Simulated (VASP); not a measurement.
Input of a VASP 6.6.1 run:

The input INCAR:

```
PREC = Accurate
ENCUT = 600
EDIFF = 1E-6
ISMEAR = -1
SIGMA = 0.02
LREAL = F
LASPH = T
NELM = 120
ALGO = Normal
ISIF = 2
LWAVE = F
LCHARG = T
GGA = CA
LELF = T
LVHAR = T
NBANDS = 15
GGA_COMPAT = F
```

File KPOINTS:

```
regular mesh
0
Gamma
  8 8 8
```

Contents of POSCAR:

```
BaO
1.0
    0.0000000000      2.8039352617      2.8039352617
    2.8039352617      0.0000000000      2.8039352617
    2.8039352617      2.8039352617      0.0000000000
Ba O
1 1
Direct
    0.0000000000      0.0000000000      0.0000000000
    0.5000000000      0.5000000000      0.5000000000
```

Potentials or basis: VASP PAW LDA potentials, release 64 (Ba_sv, O).

Run with:

```console
$ cat potpaw_LDA.64/Ba_sv/POTCAR potpaw_LDA.64/O/POTCAR > POTCAR
$ mpirun -np 1 vasp_std > vasp.out
```

Q: Predict the band gap on the k mesh.

A: 1.95 eV.

Q: Predict the pressure.

A: -5.1 GPa.

Caveat: the cell stands under tension; spin-orbit coupling is left out, which moves the levels of the heavy elements. A k mesh can miss the band edges.

Run time: the LDA single point behind this (2 atoms in its input) took 22 s of wall time on one MPI rank of Intel Xeon Platinum 8259CL (Skylake/Cascade Lake). The host was shared with other jobs, which can slow a run.
